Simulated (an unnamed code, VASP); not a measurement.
## Two plane-wave programs on ScAs3

```xyz
4
Lattice="4.3003 0.0000 0.0000 0.0000 4.3003 0.0000 0.0000 0.0000 4.3003" Properties=species:S:1:pos:R:3 pbc="T T T"
Sc    0.0000    0.0000    0.0000
As    0.0000    2.1502    2.1502
As    2.1502    0.0000    2.1502
As    2.1502    2.1502    0.0000
```

Alike in both runs: task relaxation of cell and atoms; functional PBE; k mesh 4 × 4 × 4; no spin polarisation.

```csv
,VASP,unnamed code
version,VASP 6.6.1,unnamed code
potentials or method,"VASP PAW PBE potentials, release 64 (Sc_sv, As), cutoff 500 eV",PAW plane waves
occupations,"fermi-dirac, width 0.1 eV",fermi-dirac
valence electrons in the cell,26,56
```

|  | VASP | unnamed code | unnamed code less VASP |
| --- | --- | --- | --- |
| gap on the k mesh at the Fermi level, each at its own relaxed structure (eV) | none | none | - |
| relaxed volume (Å³/atom) | 19.22 | 19.17 | -0.044 |
| relaxed length of the cell vector where the two differ most (Å) | 4.252 | 4.249 | -0.0033 |

A gap of «none» marks a metal or a gap that the smearing closes. VASP's potentials hold 26 valence electrons a cell and the unnamed code's 56, so a difference there can come from the potentials and not from the codes.

The k mesh is coarse, so the values compare programs but aren't converged.
